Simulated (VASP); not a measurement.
Wanted: the native input for a VASP 6.6.1 run.

```
Task                   : single point
Functional             : PBE
Potentials or basis    : VASP PAW PBE potentials, release 64 (Al, Ga_d, N)
Cutoff                 : 600 eV
k mesh                 : 4 × 4 × 1
Occupations            : gaussian, width 0.15 eV
Spin                   : no spin polarisation
Dipole correction      : no
Further INCAR settings : ALGO = Normal; EDIFF = 1e-06; NBANDS = 64
```

The structure of AlGa3N2 lies in POSCAR:

```
AlGa3N2
1.0
    3.0823384891      0.0000000000      0.0000000000
   -1.5411692445      2.6693834346      0.0000000000
    0.0000000000      0.0000000000     18.2255960816
Al Ga N
2 6 4
Direct
    0.0000000000      0.0000000000      0.2500000000
    0.0000000000      0.0000000000      0.7500000000
    0.0000000000      0.0000000000      0.0000000000
    0.6666666667      0.3333333333      0.8646581897
    0.3333333333      0.6666666667      0.1353418103
    0.3333333333      0.6666666667      0.3646581897
    0.0000000000      0.0000000000      0.5000000000
    0.6666666667      0.3333333333      0.6353418103
    0.6666666667      0.3333333333      0.0678670435
    0.3333333333      0.6666666667      0.9321329565
    0.6666666667      0.3333333333      0.4321329565
    0.3333333333      0.6666666667      0.5678670435
```

The input as run:

INCAR

```
  ALGO = Normal
  EDIFF = 1E-6
  ENCUT = 600
  GGA = PE
  GGA_COMPAT = False
  ISIF = 2
  ISMEAR = 0
  LASPH = True
  LCHARG = True
  LELF = True
  LREAL = False
  LVHAR = True
  LWAVE = False
  NBANDS = 64
  NELM = 120
  PREC = Accurate
  SIGMA = 0.15
```

KPOINTS

```
k-points
0
Gamma
  4 4 1
```

Potentials or basis: VASP PAW PBE potentials, release 64 (Al, Ga_d, N).

Run with:

```console
$ cat potpaw_PBE.64/Al/POTCAR potpaw_PBE.64/Ga_d/POTCAR potpaw_PBE.64/N/POTCAR > POTCAR
$ mpirun -np 1 vasp_std > vasp.out
```

Results of the run:

```json
{
  "Pressure": "0.1 GPa",
  "Largest force": "0.057 eV/Å",
  "Band gap on the k mesh": "zero (bands 52 and 53 overlap by 1.75 eV)"
}
```

Caveat: the k points lie up to 0.59 Å⁻¹ apart, too coarse for converged energies and pressures of a metal.

It took 2.5 min on 1 thread of Intel Xeon 8481C, on a shared host, peak memory 0.33 GiB.
